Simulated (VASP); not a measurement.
Set up this calculation in VASP 6.6.1, as the native input.

```
Task                   : single point
Functional             : LDA
Potentials or basis    : VASP PAW LDA potentials, release 64 (Pb_d)
Cutoff                 : 500 eV
k mesh                 : 9 × 9 × 9
Occupations            : fermi-dirac, width 0.05 eV
Spin                   : no spin polarisation
Dipole correction      : no
Further INCAR settings : ALGO = Normal; EDIFF = 1e-06; NBANDS = 21
```

The structure of Pb lies in POSCAR:

```
Pb
1.0
    0.0000000000      3.5742277627      3.5742277627
    3.5742277627      0.0000000000      3.5742277627
    3.5742277627      3.5742277627      0.0000000000
Pb
2
Direct
    0.0000000000      0.0000000000      0.0000000000
    0.2500000000      0.2500000000      0.2500000000
```

This isn't the form of Pb at room conditions, which is fcc.

One way to write it, as run:

INCAR

```
  ALGO = Normal
  EDIFF = 1E-6
  ENCUT = 500
  GGA = CA
  GGA_COMPAT = False
  ISIF = 2
  ISMEAR = -1
  LASPH = True
  LCHARG = False
  LREAL = False
  LWAVE = False
  NBANDS = 21
  NELM = 120
  PREC = Accurate
  SIGMA = 0.05
```

KPOINTS

```
k-points
0
Gamma
  9 9 9
```

Potentials or basis: VASP PAW LDA potentials, release 64 (Pb_d).

Launch:

```sh
$ cat potpaw_LDA.64/Pb_d/POTCAR > POTCAR
$ mpirun -np 1 vasp_std > vasp.out
```

Results of the run:

```
Pressure               : -3.4 GPa
Band gap on the k mesh : zero (bands 14 and 15 overlap by 0.96 eV)
```

Caveat: the cell stands under tension; spin-orbit coupling is left out, which moves the levels of the heavy elements.

It took 36 s on 1 thread of Intel Xeon 8481C, on a shared host, peak memory 0.22 GiB.
